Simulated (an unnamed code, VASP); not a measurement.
**Cl: VASP beside the unnamed code**

```xyz
4
Lattice="3.2202 -2.0444 0.0000 3.2202 2.0444 0.0000 0.0000 0.0000 8.1539" Properties=species:S:1:pos:R:3 pbc="T T T"
Cl    3.2202   -1.5555    0.8630
Cl    3.2202   -0.4889    4.9399
Cl    3.2202    1.5555    7.2909
Cl    3.2202    0.4889    3.2139
```

Alike in both runs: task single point; functional r2SCAN; k mesh 8 × 8 × 4; occupations fermi-dirac, width 0.05 eV; no spin polarisation.

|  | VASP | unnamed code |
| --- | --- | --- |
| version | VASP 6.6.1 | unnamed code |
| potentials or method | VASP PAW PBE potentials, release 64 (Cl) | plane waves (500 eV) with PAW, scalar-relativistic |
| plane-wave cutoff (eV) | 520 | 500 |
| valence electrons in the cell | 28 | 28 |

The unnamed code gave:

```
gap on the k mesh at the Fermi level (eV)                     : 2.81
pressure (GPa)                                                : 1.4
traceless stress, the component that is largest in VASP (GPa) : 1.46
```

What did VASP give for the same quantities?

gap on the k mesh at the Fermi level (eV): 2.84; pressure (GPa): 0.9; traceless stress, the component that is largest in VASP (GPa): 0.95.

VASP's potentials were made for PBE, not for r2SCAN. With one functional, cell and mesh, what is left measures potentials, basis and numerics.

How long it took:

- unnamed code: 28 s of wall time on 1 thread of an Intel Xeon Platinum 8259CL (Skylake/Cascade Lake), started by `dft run input.yaml --threads 1 --pin off --max-ram 3584MiB --backend cpu --events-out ev --progress --plain --runs-dir out`.

Each time is that of a single run on a shared host, so it is rough. A run may also have computed things that aren't shown. The unnamed code was a development build. These times show the scale of the cost.
